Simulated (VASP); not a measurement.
# Si (Fd-3m) in VASP: single point with PBE

Aim: the single point of Si with PBE.

All numbers are computed with VASP 6.6.1; they aren't measurements. Logs are shortened: lines on timing, memory, paths and dates and some standing lists are left out, and cuts for length are marked.

## (1) The cell of the first run

Symmetry: Fd-3m, No. 227, cubic system. Conventional cell: a = 5.470 Å, b = 5.470 Å, c = 5.470 Å, α = 90.00°, β = 90.00°, γ = 90.00°. Within 3.1 Å of Si (site symmetry -43m) lie 4 Si at 2.37 Å.

## (2) Single point, PBE

INCAR reads:

```
SYSTEM = Si
PREC = Accurate
ENCUT = 500
EDIFF = 1E-6
ISMEAR = -1
SIGMA = 0.01
LREAL = .FALSE.
LASPH = .TRUE.
NELM = 120
ALGO = Normal
ISIF = 2
LWAVE = .FALSE.
LCHARG = .TRUE.
GGA = PE
LELF = .TRUE.
LVHAR = .TRUE.
NBANDS = 11
GGA_COMPAT = .FALSE.
```

KPOINTS reads:

```
Automatic mesh
0
G
  9 9 9
  0 0 0
```

POSCAR reads:

```
Si
1.0
    0.0000000000      2.7348634851      2.7348634851
    2.7348634851      0.0000000000      2.7348634851
    2.7348634851      2.7348634851      0.0000000000
Si
2
Direct
    0.7500000000      0.7500000000      0.7500000000
    0.5000000000      0.5000000000      0.5000000000
```

Potentials or basis: VASP PAW PBE potentials, release 64 (Si).

Run with:

```sh
$ cat potpaw_PBE.64/Si/POTCAR > POTCAR
$ mpirun -np 1 vasp_std > vasp.out
```

OUTCAR:

```text
SYSTEM = Si
   PREC = Accurate
   ENCUT = 500
   EDIFF = 1E-6
   ISMEAR = -1
   LREAL = .FALSE.
   LASPH = .TRUE.
   NELM = 120
   ISIF = 2
   GGA = PE

 ion  position               nearest neighbor table
   1  0.750  0.750  0.750-   2 2.37   2 2.37   2 2.37   2 2.37
   2  0.500  0.500  0.500-   1 2.37   1 2.37   1 2.37   1 2.37

  LATTYP: Found a face centered cubic cell.
 ALAT       =     5.4697269702

  Lattice vectors:

 A1 = (   0.0000000000,   2.7348634851,   2.7348634851)
 A2 = (   2.7348634851,   0.0000000000,   2.7348634851)
 A3 = (   2.7348634851,   2.7348634851,   0.0000000000)

Analysis of symmetry for initial positions (statically):
=====================================================================
 Subroutine PRICEL returns:
 Original cell was already a primitive cell.

 Routine SETGRP: Setting up the symmetry group for a
 face centered cubic supercell.

 Subroutine GETGRP returns: Found 48 space group operations
 (whereof 24 operations were pure point group operations)
 out of a pool of 48 trial point group operations.

The static configuration has the point symmetry T_d .
 The point group associated with its full space group is O_h .

Analysis of symmetry for dynamics (positions and initial velocities):
=====================================================================
 Subroutine PRICEL returns:
 Original cell was already a primitive cell.

 Routine SETGRP: Setting up the symmetry group for a
 face centered cubic supercell.

 Subroutine GETGRP returns: Found 48 space group operations
 (whereof 24 operations were pure point group operations)
 out of a pool of 48 trial point group operations.

The dynamic configuration has the point symmetry T_d .
 The point group associated with its full space group is O_h .

 Subroutine INISYM returns: Found 48 space group operations
 (whereof 24 operations are pure point group operations),
 and found     1 'primitive' translations

----------------------------------------------------------------------------------------

                                     Primitive cell

  volume of cell :      40.9107

  direct lattice vectors                    reciprocal lattice vectors
     0.000000000  2.734863485  2.734863485    -0.182824482  0.182824482  0.182824482
     2.734863485  0.000000000  2.734863485     0.182824482 -0.182824482  0.182824482
     2.734863485  2.734863485  0.000000000     0.182824482  0.182824482 -0.182824482

  length of vectors
     3.867681032  3.867681032  3.867681032     0.316661292  0.316661292  0.316661292

  position of ions in fractional coordinates (direct lattice)
     0.750000000  0.750000000  0.750000000
     0.500000000  0.500000000  0.500000000

  ion indices of the primitive-cell ions
   primitive index   ion index
                 1           1
                 2           2

----------------------------------------------------------------------------------------

 KPOINTS: Automatic mesh

Automatic generation of k-mesh.
 Grid dimensions read from file:
 generate k-points for:    9    9    9

 Generating k-lattice:

  Cartesian coordinates                     Fractional coordinates (reciprocal lattice)
    -0.020313831  0.020313831  0.020313831     0.111111111  0.000000000  0.000000000
     0.020313831 -0.020313831  0.020313831     0.000000000  0.111111111  0.000000000
     0.020313831  0.020313831 -0.020313831     0.000000000  0.000000000  0.111111111

  Length of vectors
     0.035184588  0.035184588  0.035184588

  Shift w.r.t. Gamma in fractional coordinates (k-lattice)
     0.000000000  0.000000000  0.000000000

 Subroutine IBZKPT returns following result:
 ===========================================

 Found     35 irreducible k-points:

 Following reciprocal coordinates:
            Coordinates               Weight
  0.000000  0.000000  0.000000      1.000000
  0.111111  0.000000  0.000000      8.000000
  0.222222  0.000000  0.000000      8.000000
  0.333333  0.000000  0.000000      8.000000
  0.444444  0.000000  0.000000      8.000000
  0.111111  0.111111  0.000000      6.000000
[... 16 lines left out ...]
 -0.333333  0.333333  0.000000     12.000000
  0.444444  0.444444  0.000000      6.000000
 [... further k-points ...]
   k-points           NKPTS =     35   k-points in BZ     NKDIM =     35   number of bands    NBANDS=     11
   number of dos      NEDOS =    301   number of ions     NIONS =      2
   total plane-waves  NPLWV =  21952
   dimension x,y,z NGX =    28 NGY =   28 NGZ =   28
   dimension x,y,z NGXF=    56 NGYF=   56 NGZF=   56
   ions per type =               2
   NGX,Y,Z   is equivalent  to a cutoff of  12.04, 12.04, 12.04 a.u.
   NGXF,Y,Z  is equivalent  to a cutoff of  24.07, 24.07, 24.07 a.u.
 SYSTEM =  Si
   PREC   = accura    normal or accurate (medium, high low for compatibility)
   ISTART =      0    job   : 0-new  1-cont  2-samecut
   ICHARG =      2    charge: 1-file 2-atom 10-const
   ISPIN  =      1    spin polarized calculation?
   LNONCOLLINEAR =      F non collinear calculations
   LSORBIT =      F    spin-orbit coupling
   LASPH  =      T    aspherical Exc in radial PAW
   ENCUT  =  500.0 eV  36.75 Ry    6.06 a.u.   7.05  7.05  7.05*2*pi/ulx,y,z
   NELM   =    120;   NELMIN=  2; NELMDL= -5     # of ELM steps
   EDIFF  = 0.1E-05   stopping-criterion for ELM
   LREAL  =      F    real-space projection
   EDIFFG = 0.1E-04   stopping-criterion for IOM
   NSW    =      0    number of steps for IOM
   IBRION =     -1    ionic relax: 0-MD 1-quasi-New 2-CG
   NFREE  =      0    steps in history (QN), initial steepest desc. (CG)
   ISIF   =      2    stress and relaxation
   ISYM   =      2    0-nonsym 1-usesym 2-fastsym
   POTIM  = 0.5000    time-step for ionic-motion
   TEBEG  =    0.0;   TEEND  =   0.0 temperature during run
   PSTRESS=    0.0 pullay stress
   NELECT =       8.0000    total number of electrons
   NUPDOWN=      -1.0000    fix difference up-down
   EMIN   =  10.00;   EMAX   =-10.00  energy-range for DOS
   EFERMI =   0.00;   METHOD = LEGACY
   ISMEAR =    -1;   SIGMA  =   0.01  broadening in eV -4-tet -1-fermi 0-gaus
   EFERMI_NEDOS =   21; number of points for ismear=-14 and -15
   IALGO  =     38    algorithm
   IMIX   =      4    mixing-type and parameters
     AMIX     =   0.40;   BMIX     =  1.00
     AMIX_MAG =   1.60;   BMIX_MAG =  1.00
  volume/ion in A,a.u.               =      20.46       138.04
  Fermi-wavevector in a.u.,A,eV,Ry     =   0.950224  1.795662 12.285041  0.902925
  Thomas-Fermi vector in A             =   2.078580
   LORBIT       =      0    0 simple, 1 ext, 2 COOP (PROOUT), +10 PAW based schemes
   GGA     = PE    functional components
   LHFCALC =     F    Hartree Fock is set to
   AEXX    =    0.0000 exact exchange contribution
   IVDW    =     0    specifies the selected vdW correction
   LEPSILON=     F    determine dielectric tensor
   LRPA    =     F    only Hartree local field effects (RPA)
 non-spin polarized calculation
  energy-cutoff  :      500.00
  volume of cell :       40.91
 maximum number of plane-waves:      1049
   NGX = 15   NGY = 15   NGZ = 15

 number of electron       8.0000000 magnetization

 Free energy of the ion-electron system (eV)
  ---------------------------------------------------
  ext. energy  EPLUGINS =         0.00000000
  ---------------------------------------------------
  free energy    TOTEN  =       -10.84826017 eV

  energy without entropy =      -10.84826017  energy(sigma->0) =      -10.84826017

 E-fermi :   5.8701     XC(G=0):  -9.3250

 val. band max:        5.6109683761   @ k =   0.0000   0.0000   0.0000
 cond. band min:       6.2351115842   @ k =   0.4444   0.4444   0.0000
 fundamental gap:      0.6241432081
 Fermi energy:         5.8701167786

 k-point     1 :       0.0000    0.0000    0.0000
  band No.  band energies     occupation
      1      -6.2001      2.00000
      2       5.6110      2.00000
      3       5.6110      2.00000
      4       5.6110      2.00000
      5       8.1676      0.00000
      6       8.1676      0.00000
      7       8.1676      0.00000
      8       8.7386      0.00000
      9      13.3198      0.00000
     10      13.3198      0.00000
     11      13.4860      0.00000

 k-point     2 :       0.1111    0.0000    0.0000
  band No.  band energies     occupation
      1      -6.0415      2.00000
      2       4.2720      2.00000
      3       5.3789      2.00000
      4       5.3789      2.00000
      5       8.0988      0.00000
      6       8.5096      0.00000
      7       8.5096      0.00000
      8       9.8977      0.00000
      9      12.9139      0.00000
     10      12.9139      0.00000
     11      14.1233      0.00000

 k-point     3 :       0.2222    0.0000    0.0000
  band No.  band energies     occupation
      1      -5.5760      2.00000
      2       2.2231      2.00000
      3       4.9624      2.00000
      4       4.9624      2.00000
      5       7.6738      0.00000
      6       9.0337      0.00000
      7       9.0337      0.00000
      8      11.8792      0.00000
      9      12.6903      0.00000
     10      12.6903      0.00000
     11      14.6386      0.00000
[... 267 lines left out ...]
 k-point    23 :      -0.3333    0.3333    0.0000
  band No.  band energies     occupation
      1      -3.0051      2.00000
      2      -1.1010      2.00000
      3       1.3031      2.00000
      4       3.5432      2.00000
      5       7.1992      0.00000
      6      11.3874      0.00000
      7      12.0168      0.00000
      8      12.5788      0.00000
      9      12.9029      0.00000
     10      13.2628      0.00000
     11      19.8475      0.00000

 k-point    24 :       0.4444    0.4444    0.0000
  band No.  band energies     occupation
      1      -2.9434      2.00000
      2      -1.2604      2.00000
      3       2.8662      2.00000
      4       2.8662      2.00000
      5       6.2351      0.00000
      6       6.6354      0.00000
      7      14.8251      0.00000
      8      14.8251      0.00000
      9      17.0664      0.00000
     10      17.2497      0.00000
     11      17.2507      0.00000

 [... further k-points ...]

------------------------ aborting loop because EDIFF is reached ----------------------------------------

  FORCE on cell =-STRESS in cart. coord.  units (eV):
  Direction    XX          YY          ZZ          XY          YZ          ZX
  --------------------------------------------------------------------------------------
  -------------------------------------------------------------------------------------
  Total       -0.0130110     -0.0130110     -0.0130110      0.0000000     -0.0000000      0.0000000
  in kB       -0.5095460     -0.5095460     -0.5095460      0.0000000     -0.0000000      0.0000000
  external PRESSURE =      -0.5095460 kB  Pullay stress =       0.0000000 kB

 VOLUME and BASIS-vectors are now :
 -----------------------------------------------------------------------------
  energy-cutoff  :      500.00
  volume of cell :       40.91
      direct lattice vectors                 reciprocal lattice vectors
     0.000000000  2.734863485  2.734863485    -0.182824482  0.182824482  0.182824482
     2.734863485  0.000000000  2.734863485     0.182824482 -0.182824482  0.182824482
     2.734863485  2.734863485  0.000000000     0.182824482  0.182824482 -0.182824482

 POSITION                                       TOTAL-FORCE (eV/Angst)
 -----------------------------------------------------------------------------------
      4.10230      4.10230      4.10230        -0.000000     -0.000000     -0.000000
      2.73486      2.73486      2.73486         0.000000      0.000000      0.000000
 -----------------------------------------------------------------------------------
    total drift:                               -0.000000      0.000000     -0.000000

  FREE ENERGIE OF THE ION-ELECTRON SYSTEM (eV)
  ---------------------------------------------------
  free  energy   TOTEN  =       -10.8482601726 eV

  energy  without entropy=      -10.8482601726  energy(sigma->0) =      -10.84826017
```

It took 9.1 s on 1 thread of Intel Xeon 8481C, shared host; peak memory 0.15 GiB.

Results:

```yaml
Free_energy: -10.8483 eV
Pressure: -0.1 GPa
Band_gap_on_the_k_mesh: 0.62 eV (least direct gap 2.56 eV)
```

Caveat: an odd mesh through Γ misses points on the zone boundary, where band edges can lie.
